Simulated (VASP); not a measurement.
# AlP (F-43m) in VASP: notebook

Runs on AlP. Level: r2SCAN. Tasks: relaxation of cell and atoms.

Program: VASP 6.6.1. These are calculated values, not measurements. Logs are shortened: lines on timing, memory, paths and dates and some standing lists are left out, and cuts for length are marked.

### 1 The cell of the first run

The structure is cubic, space group F-43m (No. 216). Conventional cell: a = 5.478 Å, b = 5.478 Å, c = 5.478 Å, α = 90.00°, β = 90.00°, γ = 90.00°. Al (site symmetry -43m) has 4 P at 2.37 Å within 3.1 Å. Within 3.1 Å of P (site symmetry -43m) lie 4 Al at 2.37 Å.

### 2 Relaxation of cell and atoms, r2SCAN, target pressure 4 GPa, at which the enthalpy is minimised

Contents of POSCAR:

```
AlP
1.0
    2.7392243740      2.7392243740      0.0000000000
   -2.7392243740      2.7392243740      0.0000000000
    0.0000000000      2.7392243740      2.7392243740
Al P
1 1
Direct
    0.0000000000      0.0000000000      0.0000000000
    0.7500000000      0.2500000000      0.5000000000
```

Contents of INCAR.step1:

```
PREC = Accurate
ENCUT = 550
ISMEAR = 0
SIGMA = 0.01
LREAL = F
LASPH = T
NELM = 120
GGA = PE
ALGO = Normal
EDIFF = 1E-5
LWAVE = T
LCHARG = F
GGA_COMPAT = F
IBRION = 2
ISIF = 3
EDIFFG = -0.005
NELMIN = 4
NSW = 100
```

Contents of INCAR.step2:

```
PREC = Accurate
ENCUT = 550
EDIFF = 1E-7
ISMEAR = 0
SIGMA = 0.01
LREAL = F
LASPH = T
NELM = 120
ALGO = Normal
ISIF = 3
LWAVE = F
LCHARG = F
METAGGA = R2SCAN
LMIXTAU = T
IBRION = 2
NSW = 100
EDIFFG = -0.002
PSTRESS = 40.0
ISTART = 1
GGA_COMPAT = F
NELMIN = 4
```

Contents of KPOINTS:

```
Automatic mesh
0
Gamma
  8 8 8
```

Potentials or basis: VASP PAW PBE potentials, release 64 (Al, P).

The run is started by

```bash
cat potpaw_PBE.64/Al/POTCAR potpaw_PBE.64/P/POTCAR > POTCAR
cp INCAR.step1 INCAR
mpirun -np 1 vasp_std > vasp.out
cp INCAR.step2 INCAR
mpirun -np 1 vasp_std > vasp.out
```

OUTCAR:

```text
PREC = Accurate
   ENCUT = 550
   EDIFF = 1E-7
   ISMEAR = 0
   LREAL = F
   LASPH = T
   NELM = 120
   ISIF = 3
   METAGGA = R2SCAN
   IBRION = 2
   NSW = 100
   EDIFFG = -0.002
   PSTRESS = 40.0
   ISTART = 1
   NELMIN = 4

 ion  position               nearest neighbor table
   1  0.000  0.000  0.000-   2 2.37   2 2.37   2 2.37   2 2.37
   2  0.750  0.250  0.500-   1 2.37   1 2.37   1 2.37   1 2.37

  LATTYP: Found a face centered cubic cell.
 ALAT       =     5.4784487480

  Lattice vectors:

 A1 = (   0.0000000000,   2.7392243740,   2.7392243740)
 A2 = (   2.7392243740,   0.0000000000,   2.7392243740)
 A3 = (   2.7392243740,   2.7392243740,   0.0000000000)

Analysis of symmetry for initial positions (statically):
=====================================================================
 Subroutine PRICEL returns:
 Original cell was already a primitive cell.

 Routine SETGRP: Setting up the symmetry group for a
 face centered cubic supercell.

 Subroutine GETGRP returns: Found 24 space group operations
 (whereof 24 operations were pure point group operations)
 out of a pool of 48 trial point group operations.

The static configuration has the point symmetry T_d .

Analysis of symmetry for dynamics (positions and initial velocities):
=====================================================================
 Subroutine PRICEL returns:
 Original cell was already a primitive cell.

 Routine SETGRP: Setting up the symmetry group for a
 face centered cubic supercell.

 Subroutine GETGRP returns: Found 24 space group operations
 (whereof 24 operations were pure point group operations)
 out of a pool of 48 trial point group operations.

The dynamic configuration has the point symmetry T_d .

 Subroutine INISYM returns: Found 24 space group operations
 (whereof 24 operations are pure point group operations),
 and found     1 'primitive' translations

----------------------------------------------------------------------------------------

                                     Primitive cell

  volume of cell :      41.1067

  direct lattice vectors                    reciprocal lattice vectors
     2.739224374  2.739224374  0.000000000     0.182533423  0.182533423 -0.182533423
    -2.739224374  2.739224374  0.000000000    -0.182533423  0.182533423 -0.182533423
     0.000000000  2.739224374  2.739224374     0.000000000  0.000000000  0.365066845

  length of vectors
     3.873848260  3.873848260  3.873848260     0.316157162  0.316157162  0.365066845

  position of ions in fractional coordinates (direct lattice)
     0.000000000  0.000000000  0.000000000
     0.750000000  0.250000000  0.500000000

  ion indices of the primitive-cell ions
   primitive index   ion index
                 1           1
                 2           2

----------------------------------------------------------------------------------------

 KPOINTS: Automatic mesh

Automatic generation of k-mesh.
 Grid dimensions read from file:
 generate k-points for:    8    8    8

 Generating k-lattice:

  Cartesian coordinates                     Fractional coordinates (reciprocal lattice)
     0.022816678  0.022816678 -0.022816678     0.125000000  0.000000000  0.000000000
    -0.022816678  0.022816678 -0.022816678     0.000000000  0.125000000  0.000000000
     0.000000000  0.000000000  0.045633356     0.000000000  0.000000000  0.125000000

  Length of vectors
     0.039519645  0.039519645  0.045633356

  Shift w.r.t. Gamma in fractional coordinates (k-lattice)
     0.000000000  0.000000000  0.000000000

 Subroutine IBZKPT returns following result:
 ===========================================

 Found     29 irreducible k-points:

 Following reciprocal coordinates:
            Coordinates               Weight
  0.000000  0.000000  0.000000      1.000000
  0.125000  0.000000  0.000000      8.000000
  0.250000  0.000000  0.000000      8.000000
  0.375000  0.000000  0.000000      8.000000
  0.500000  0.000000  0.000000      4.000000
  0.125000  0.125000  0.000000     12.000000
[... 16 lines left out ...]
  0.375000  0.250000  0.125000     48.000000
  0.500000  0.250000  0.125000     24.000000
 [... further k-points ...]
   k-points           NKPTS =     29   k-points in BZ     NKDIM =     29   number of bands    NBANDS=      8
   number of dos      NEDOS =    301   number of ions     NIONS =      2
   total plane-waves  NPLWV =  27000
   dimension x,y,z NGX =    30 NGY =   30 NGZ =   30
   dimension x,y,z NGXF=    60 NGYF=   60 NGZF=   60
   ions per type =               1   1
   NGX,Y,Z   is equivalent  to a cutoff of  12.87, 12.87, 12.87 a.u.
   NGXF,Y,Z  is equivalent  to a cutoff of  25.75, 25.75, 25.75 a.u.
 SYSTEM =  unknown system
   PREC   = accura    normal or accurate (medium, high low for compatibility)
   ISTART =      1    job   : 0-new  1-cont  2-samecut
   ICHARG =      0    charge: 1-file 2-atom 10-const
   ISPIN  =      1    spin polarized calculation?
   LNONCOLLINEAR =      F non collinear calculations
   LSORBIT =      F    spin-orbit coupling
   LASPH  =      T    aspherical Exc in radial PAW
   ENCUT  =  550.0 eV  40.42 Ry    6.36 a.u.   7.41  7.41  7.41*2*pi/ulx,y,z
   NELM   =    120;   NELMIN=  4; NELMDL=  0     # of ELM steps
   EDIFF  = 0.1E-06   stopping-criterion for ELM
   LREAL  =      F    real-space projection
   EDIFFG = -.2E-02   stopping-criterion for IOM
   NSW    =    100    number of steps for IOM
   IBRION =      2    ionic relax: 0-MD 1-quasi-New 2-CG
   NFREE  =      1    steps in history (QN), initial steepest desc. (CG)
   ISIF   =      3    stress and relaxation
   ISYM   =      2    0-nonsym 1-usesym 2-fastsym
   POTIM  = 0.5000    time-step for ionic-motion
   TEBEG  =    0.0;   TEEND  =   0.0 temperature during run
   PSTRESS=   40.0 pullay stress
   NELECT =       8.0000    total number of electrons
   NUPDOWN=      -1.0000    fix difference up-down
   EMIN   =  10.00;   EMAX   =-10.00  energy-range for DOS
   EFERMI =   0.00;   METHOD = LEGACY
   ISMEAR =     0;   SIGMA  =   0.01  broadening in eV -4-tet -1-fermi 0-gaus
   EFERMI_NEDOS =   21; number of points for ismear=-14 and -15
   IALGO  =     38    algorithm
   IMIX   =      4    mixing-type and parameters
     AMIX     =   0.40;   BMIX     =  1.00
     AMIX_MAG =   1.60;   BMIX_MAG =  1.00
  volume/ion in A,a.u.               =      20.55       138.70
  Fermi-wavevector in a.u.,A,eV,Ry     =   0.948711  1.792804 12.245956  0.900052
  Thomas-Fermi vector in A             =   2.076925
   LORBIT       =      0    0 simple, 1 ext, 2 COOP (PROOUT), +10 PAW based schemes
   METAGGA = R2SCAN    functional components
   LHFCALC =     F    Hartree Fock is set to
   AEXX    =    0.0000 exact exchange contribution
   IVDW    =     0    specifies the selected vdW correction
   LEPSILON=     F    determine dielectric tensor
   LRPA    =     F    only Hartree local field effects (RPA)
 conjugate gradient relaxation of ions
 non-spin polarized calculation
 Gauss-broadening in eV      SIGMA  =   0.01
  energy-cutoff  :      550.00
  volume of cell :       41.11
 maximum number of plane-waves:      1243
 NGX is ok and might be reduce to    30

--------------------------------------- Ionic step        1  -------------------------------------------

 number of electron       7.9999999 magnetization

 Free energy of the ion-electron system (eV)
  ---------------------------------------------------
  ext. energy  EPLUGINS =         0.00000000
  ---------------------------------------------------
  free energy    TOTEN  =       -17.20950516 eV

  energy without entropy =      -17.20950516  energy(sigma->0) =      -17.20950516

------------------------ aborting loop because EDIFF is reached ----------------------------------------

  FORCE on cell =-STRESS in cart. coord.  units (eV):
  Direction    XX          YY          ZZ          XY          YZ          ZX
  --------------------------------------------------------------------------------------
  -------------------------------------------------------------------------------------
  Total       -0.0727699     -0.0727699     -0.0727699      0.0000000     -0.0000000     -0.0000000
  in kB       -2.8362840     -2.8362840     -2.8362840      0.0000000     -0.0000000     -0.0000000
  external PRESSURE =     -42.8362840 kB  Pullay stress =      40.0000000 kB
[... 61 lines left out ...]
  enthalpy is  TOTEN    =       -16.1895699273 eV   P V=        0.9467956676

--------------------------------------- Ionic step        3  -------------------------------------------

 number of electron       7.9999999 magnetization

 Free energy of the ion-electron system (eV)
  ---------------------------------------------------
  ext. energy  EPLUGINS =         0.00000000
  ---------------------------------------------------
  free energy    TOTEN  =       -17.19021387 eV

  energy without entropy =      -17.19021387  energy(sigma->0) =      -17.19021387

 E-fermi :   4.7964     XC(G=0):  -9.7645

 val. band max:        4.7194724498   @ k =   0.0000   0.0000   0.0000
 cond. band min:       6.5649710239   @ k =   0.5000   0.5000   0.0000
 fundamental gap:      1.8454985741
 Fermi energy:         4.7964109292

 k-point     1 :       0.0000    0.0000    0.0000
  band No.  band energies     occupation
      1      -7.4705      2.00000
      2       4.7195      2.00000
      3       4.7195      2.00000
      4       4.7195      2.00000
      5       9.0340      0.00000
      6       9.7461      0.00000
      7       9.7461      0.00000
      8       9.7461      0.00000
[... 243 lines left out ...]
 k-point    24 :       0.5000    0.2500    0.1250
  band No.  band energies     occupation
      1      -5.2975      2.00000
      2      -0.7044      2.00000
      3       1.9922      2.00000
      4       3.1390      2.00000
      5       9.1148      0.00000
      6       9.7880      0.00000
      7      12.2628      0.00000
      8      13.1417      0.00000

 [... further k-points ...]
[... 5 lines left out ...]
  --------------------------------------------------------------------------------------
  -------------------------------------------------------------------------------------
  Total        0.9817061      0.9817061      0.9817061     -0.0000000     -0.0000000      0.0000000
  in kB       39.9713678     39.9713678     39.9713678     -0.0000000     -0.0000000      0.0000000
  external PRESSURE =      -0.0286322 kB  Pullay stress =      40.0000000 kB
[... 17 lines left out ...]
  FREE ENERGIE OF THE ION-ELECTRON SYSTEM (eV)
  ---------------------------------------------------
  free  energy   TOTEN  =       -17.1902138732 eV

  energy  without entropy=      -17.1902138732  energy(sigma->0) =      -17.19021387

  enthalpy is  TOTEN    =       -16.2078045718 eV   P V=        0.9824093015

 reached required accuracy - stopping structural energy minimisation
```

It took 2.7 min on 1 thread of Intel Xeon 6975P-C (Granite Rapids), shared host; peak memory 0.17 GiB.

What came out:

| Quantity | Value |
| --- | --- |
| Free energy | -17.1902 eV |
| Relaxed volume | 19.67 Å³/atom |
| Relaxed cell | a = 3.818 Å, b = 3.818 Å, c = 3.818 Å, α = 60.00°, β = 60.00°, γ = 90.00° |
| Space group after relaxing (to 0.1 Å) | F-43m (No. 216) |
| Energy change on relaxing (the run minimises the enthalpy) | +9.6 meV/atom |
| Ionic steps | 3 |
| Pressure after relaxing | 4.0 GPa |
| Band gap on the k mesh | 1.85 eV (least direct gap 4.10 eV) |

Step by step:
| step | energy change (eV) | largest force (eV/Å) | pressure (GPa) | volume (Å³) |
| --- | --- | --- | --- | --- |
| 1 | 0.0000 | 0.0000 | -0.28 | 41.11 |
| 2 | 0.0731 | 0.0000 | 8.24 | 37.92 |
| 3 | 0.0193 | 0.0000 | 4.00 | 39.35 |

Final structure:
```cif
data_structure
_symmetry_space_group_name_H-M 'P 1'
_symmetry_Int_Tables_number 1
_cell_length_a 3.8179
_cell_length_b 3.8179
_cell_length_c 3.8179
_cell_angle_alpha 60.000
_cell_angle_beta 60.000
_cell_angle_gamma 90.000
_cell_volume 39.35
loop_
_atom_site_label
_atom_site_type_symbol
_atom_site_fract_x
_atom_site_fract_y
_atom_site_fract_z
_atom_site_occupancy
Al1 Al 0.00000 0.00000 0.00000 1
P1 P 0.75000 0.25000 0.50000 1
```

Caveat: the cell is relaxed towards a set pressure, so the run minimises the enthalpy, not the energy; the PAW data sets were made with another functional, which shifts forces and pressure a little.

### 3 Relaxation of cell and atoms, r2SCAN, target pressure 7 GPa, at which the enthalpy is minimised

POSCAR is that of step 2.

Contents of INCAR.step1:

```
SYSTEM = AlP
ALGO = Normal ; EDIFF = 1E-5
EDIFFG = -0.005 ; ENCUT = 550
GGA = PE ; GGA_COMPAT = .FALSE.
IBRION = 2 ; ISIF = 3
ISMEAR = 0 ; LASPH = .TRUE.
LCHARG = .FALSE. ; LREAL = .FALSE.
LWAVE = .TRUE. ; NELM = 120
NELMIN = 4 ; NSW = 100
PREC = Accurate ; SIGMA = 0.01
```

Contents of INCAR.step2:

```
SYSTEM = AlP
ALGO = Normal ; EDIFF = 1E-7
EDIFFG = -0.002 ; ENCUT = 550
GGA_COMPAT = .FALSE. ; IBRION = 2
ISIF = 3 ; ISMEAR = 0
ISTART = 1 ; LASPH = .TRUE.
LCHARG = .FALSE. ; LMIXTAU = .TRUE.
LREAL = .FALSE. ; LWAVE = .FALSE.
METAGGA = R2SCAN ; NELM = 120
NELMIN = 4 ; NSW = 100
PREC = Accurate ; PSTRESS = 70.0
SIGMA = 0.01
```

Contents of KPOINTS:

```
k-points
0
G
  8 8 8
  0 0 0
```

Potentials or basis: VASP PAW PBE potentials, release 64 (Al, P).

The run is started by

```bash
cat potpaw_PBE.64/Al/POTCAR potpaw_PBE.64/P/POTCAR > POTCAR
cp INCAR.step1 INCAR
mpirun -np 1 vasp_std > vasp.out
cp INCAR.step2 INCAR
mpirun -np 1 vasp_std > vasp.out
```

It took 4.1 min on 1 thread of Intel Xeon 6975P-C (Granite Rapids), shared host; peak memory 0.17 GiB.

It converged, with:

```yaml
Free_energy: -17.1549 eV
Relaxed_volume: 19.16 Å³/atom
Relaxed_cell: a = 3.784 Å, b = 3.784 Å, c = 3.784 Å, α = 60.00°, β = 60.00°, γ = 90.00°
Space_group_after_relaxing_to_0.1_Å: F-43m (No. 216)
Energy_change_on_relaxing_the_run_minimises_the_enthalpy: +27.3 meV/atom
Ionic_steps: 6
Pressure_after_relaxing: 7.0 GPa
Band_gap_on_the_k_mesh: 1.79 eV (least direct gap 4.10 eV)
```

Step by step:
```
step  energy change (eV)  largest force (eV/Å)  pressure (GPa)  volume (Å³)
   1              0.0000                0.0000           -0.28        41.11
   2              0.2329                0.0000           16.12        35.79
   3              0.0533                0.0000            6.91        38.34
   4              0.0556                0.0000            7.08        38.29
   5              0.0537                0.0000            6.93        38.34
   6              0.0547                0.0000            7.01        38.31
```

Final structure:
```cif
data_structure
_symmetry_space_group_name_H-M 'P 1'
_symmetry_Int_Tables_number 1
_cell_length_a 3.7840
_cell_length_b 3.7840
_cell_length_c 3.7840
_cell_angle_alpha 60.000
_cell_angle_beta 60.000
_cell_angle_gamma 90.000
_cell_volume 38.31
loop_
_atom_site_label
_atom_site_type_symbol
_atom_site_fract_x
_atom_site_fract_y
_atom_site_fract_z
_atom_site_occupancy
Al1 Al 0.00000 0.00000 0.00000 1
P1 P 0.75000 0.25000 0.50000 1
```

Levels at points of the mesh, in eV from the valence-band top:
| k point | band 1 | band 2 | band 3 | band 4 | band 5 | band 6 | band 7 | band 8 |
| --- | --- | --- | --- | --- | --- | --- | --- | --- |
| (0.00, 0.00, 0.00) | -12.36 | 0.00 | 0.00 | 0.00 | 4.56 | 5.07 | 5.07 | 5.07 |
| (0.50, 0.00, 0.00) | -10.45 | -5.96 | -0.83 | -0.83 | 3.57 | 5.24 | 5.24 | 9.14 |
| (0.50, 0.50, 0.00) | -9.70 | -5.65 | -2.31 | -2.31 | 1.79 | 2.83 | 12.54 | 12.54 |

Caveat: the cell is relaxed towards a set pressure, so the run minimises the enthalpy, not the energy; the PAW data sets were made with another functional, which shifts forces and pressure a little.

### 4 Relaxation of cell and atoms, r2SCAN, target pressure 10 GPa, at which the enthalpy is minimised

POSCAR is that of step 3.

Contents of INCAR.step1:

```
PREC = Accurate
ENCUT = 550
ISMEAR = 0
SIGMA = 0.01
LREAL = False
LASPH = True
NELM = 120
GGA = PE
ALGO = Normal
EDIFF = 1E-5
LWAVE = True
LCHARG = False
GGA_COMPAT = False
IBRION = 2
ISIF = 3
EDIFFG = -0.005
NELMIN = 4
NSW = 100
```

Contents of INCAR.step2:

```
PREC = Accurate
ENCUT = 550
EDIFF = 1E-7
ISMEAR = 0
SIGMA = 0.01
LREAL = False
LASPH = True
NELM = 120
ALGO = Normal
ISIF = 3
LWAVE = False
LCHARG = False
METAGGA = R2SCAN
LMIXTAU = True
IBRION = 2
NSW = 100
EDIFFG = -0.002
PSTRESS = 100.0
ISTART = 1
GGA_COMPAT = False
NELMIN = 4
```

Contents of KPOINTS:

```
regular mesh
0
Gamma
  8 8 8
```

The run is started by

```bash
cat potpaw_PBE.64/Al/POTCAR potpaw_PBE.64/P/POTCAR > POTCAR
cp INCAR.step1 INCAR
mpirun -np 1 vasp_std > vasp.out
cp INCAR.step2 INCAR
mpirun -np 1 vasp_std > vasp.out
```

It took 3.8 min on 1 thread of Intel Xeon 6975P-C (Granite Rapids), shared host; peak memory 0.18 GiB.

The run converged. Its results:

```yaml
Free_energy: -17.1066 eV
Relaxed_volume: 18.70 Å³/atom
Relaxed_cell: a = 3.754 Å, b = 3.754 Å, c = 3.754 Å, α = 60.00°, β = 60.00°, γ = 90.00°
Space_group_after_relaxing_to_0.1_Å: F-43m (No. 216)
Energy_change_on_relaxing_the_run_minimises_the_enthalpy: +51.4 meV/atom
Ionic_steps: 4
Pressure_after_relaxing: 10.0 GPa
Band_gap_on_the_k_mesh: 1.74 eV (least direct gap 4.10 eV)
```

Step by step:
```csv
step,energy change (eV),largest force (eV/Å),pressure (GPa),volume (Å³)
1,0.0000,0.0000,-0.28,41.11
2,0.4999,0.0000,26.03,33.75
3,0.0985,0.0000,9.75,37.47
4,0.1029,0.0000,9.99,37.40
```

Final structure:
```xyz
2
Lattice="2.6543 2.6543 0.0000 -2.6543 2.6543 0.0000 0.0000 2.6543 2.6543" Properties=species:S:1:pos:R:3 pbc="T T T"
Al    0.0000    5.3086    0.0000
P     1.3271    3.9814    1.3271
```

Levels at points of the mesh, in eV from the valence-band top:
| k point | band 2 | band 3 | band 4 | band 5 | band 6 | band 7 |
| --- | --- | --- | --- | --- | --- | --- |
| (0.00, 0.00, 0.00) | 0.00 | 0.00 | 0.00 | 4.79 | 5.10 | 5.10 |
| (0.50, 0.00, 0.00) | -6.07 | -0.84 | -0.84 | 3.67 | 5.24 | 5.24 |
| (0.50, 0.50, 0.00) | -5.74 | -2.36 | -2.36 | 1.74 | 2.81 | 12.74 |

Caveat: the cell is relaxed towards a set pressure, so the run minimises the enthalpy, not the energy; the PAW data sets were made with another functional, which shifts forces and pressure a little. A k mesh can miss the band edges.

### 5 Overview

| cell | gap on the mesh (eV) | pressure (GPa) |
| --- | --- | --- |
| relaxed to 4 GPa | 1.85 | 4.0 |
| relaxed to 7 GPa | 1.79 | 7.0 |
| relaxed to 10 GPa | 1.74 | 10.0 |

Alike in all rows: task relaxation of cell and atoms; level r2SCAN; potentials or basis VASP PAW PBE potentials, release 64 (Al, P); no spin polarisation; k mesh 8 × 8 × 8; cutoff (eV) 550; smearing gaussian 0.01 eV.

Caveats: the cell is relaxed towards a set pressure, so the run minimises the enthalpy, not the energy; the PAW data sets were made with another functional, which shifts forces and pressure a little.

Absolute energies hang on the potentials; compare differences alone.
